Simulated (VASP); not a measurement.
Crystal: SiC.

```xyz
4
Lattice="3.0760 0.0000 0.0000 -1.5380 2.6639 0.0000 0.0000 0.0000 5.0480" Properties=species:S:1:pos:R:3 pbc="T T T"
Si    0.0000    1.7759    0.0000
Si    1.5380    0.8880    2.5240
C     0.0000    1.7759    1.9435
C     1.5380    0.8880    4.4675
```

| Item | Value |
| --- | --- |
| Program | VASP 6.6.1 |
| Task | relaxation of cell and atoms |
| Functional | LDA |
| Potentials or basis | VASP PAW LDA potentials, release 64 (Si, C) |
| Cutoff | 600 eV |
| k mesh | 8 × 8 × 4 |
| Occupations | gaussian, width 0.01 eV |
| Spin | no spin polarisation |

At the start: pressure -3.7 GPa; volume 10.34 Å³/atom.

Task: Where does the relaxation end?

Result: Over 8 steps the energy falls by 11.1 meV/atom and the volume is 10.16 Å³/atom (-1.8 %); space group P6_3mc (No. 186, to 0.1 Å) before and after.

The path:
```
step  energy change (eV)  largest force (eV/Å)  pressure (GPa)  volume (Å³)
   1              0.0000                0.7324           -3.74        41.36
   2             -0.0072                0.6673            4.26        39.93
   3             -0.0417                0.0782            0.20        40.58
   4             -0.0417                0.0626            0.29        40.57
   5             -0.0443                0.0130            0.17        40.59
   6             -0.0444                0.0024            0.18        40.59
   7             -0.0444                0.0018           -0.16        40.65
   8             -0.0444                0.0001            0.00        40.62
```

Final structure:
```cif
data_structure
_symmetry_space_group_name_H-M 'P 1'
_symmetry_Int_Tables_number 1
_cell_length_a 3.0575
_cell_length_b 3.0575
_cell_length_c 5.0176
_cell_angle_alpha 90.000
_cell_angle_beta 90.000
_cell_angle_gamma 120.000
_cell_volume 40.62
loop_
_atom_site_label
_atom_site_type_symbol
_atom_site_fract_x
_atom_site_fract_y
_atom_site_fract_z
_atom_site_occupancy
Si1 Si 0.33333 0.66667 0.00458 1
Si2 Si 0.66667 0.33333 0.50458 1
C1 C 0.33333 0.66667 0.38042 1
C2 C 0.66667 0.33333 0.88042 1
```

Time and hardware: the LDA cell relaxation behind this (4 atoms in its input) took 60 s (wall time) on one MPI rank of Intel Xeon (Emerald Rapids). Command: `mpirun -np 1 vasp_std > vasp.out`. The host was shared with other jobs, which can slow a run.
